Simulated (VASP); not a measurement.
Write the native input for VASP 6.6.1 that does the following.

* Task: single point
* Functional: PBE
* Potentials or basis: VASP PAW PBE potentials, release 64 (Se, Sb)
* Cutoff: 400 eV
* k mesh: 4 × 4 × 1
* Occupations: fermi-dirac, width 0.05 eV
* Spin: no spin polarisation
* Dipole correction: no
* Further INCAR settings: ALGO = Normal; EDIFF = 1e-06; NBANDS = 46

The structure of Sb10Se3 lies in POSCAR:

```
Sb10Se3
1.0
    4.2082810000      0.0010100000      0.0092540000
   -2.1032660000      3.6457490000      0.0073100000
   -2.0495420000      1.2958020000     24.7690650000
Se Sb
3 10
Direct
    0.9726568353      0.9762852742      1.0009195498
    0.4169793233      0.6679353289      0.1462509653
    0.6446000482      0.4210813202      0.8510745871
    0.7552672126      0.3286537265      0.0860379792
    0.2962079957      0.6884359907      0.9188811295
    0.0990252583      0.9478862002      0.2327267732
    0.9630897903      0.0856933038      0.7663871506
    0.8088677856      0.2447293324      0.3085635960
    0.2695294952      0.7965323017      0.6951184925
    0.4586608859      0.5065711582      0.3885033818
    0.5006472988      0.4944126882      0.6049371607
    0.1562000658      0.8085904877      0.4511378095
    0.8505643840      0.1813047276      0.5440741723
```

These files were run (other wordings do the same):

INCAR

```
PREC = Accurate
ENCUT = 400
EDIFF = 1E-6
ISMEAR = -1
SIGMA = 0.05
LREAL = False
LASPH = True
NELM = 120
ALGO = Normal
ISIF = 2
LWAVE = False
LCHARG = True
GGA = PE
LELF = True
LVHAR = True
NBANDS = 46
GGA_COMPAT = False
```

KPOINTS

```
regular mesh
0
Gamma
  4 4 1
```

Potentials or basis: VASP PAW PBE potentials, release 64 (Se, Sb).

The run is started by

```console
$ cat potpaw_PBE.64/Se/POTCAR potpaw_PBE.64/Sb/POTCAR > POTCAR
$ mpirun -np 1 vasp_std > vasp.out
```

It gave:

```json
{
 "Pressure": "0.9 GPa",
 "Largest force": "1.964 eV/Å",
 "Band gap on the k mesh": "zero (bands 34 and 35 overlap by 0.14 eV)"
}
```

Caveat: the k points lie up to 0.43 Å⁻¹ apart; spin-orbit coupling is left out, which moves the levels of the heavy elements; forces of over 1 eV/Å act on the atoms, so gaps and moduli don't describe the material at rest.

It took 4.4 min on 1 thread of Intel Xeon 8481C, with other jobs on the host, peak memory 0.38 GiB.
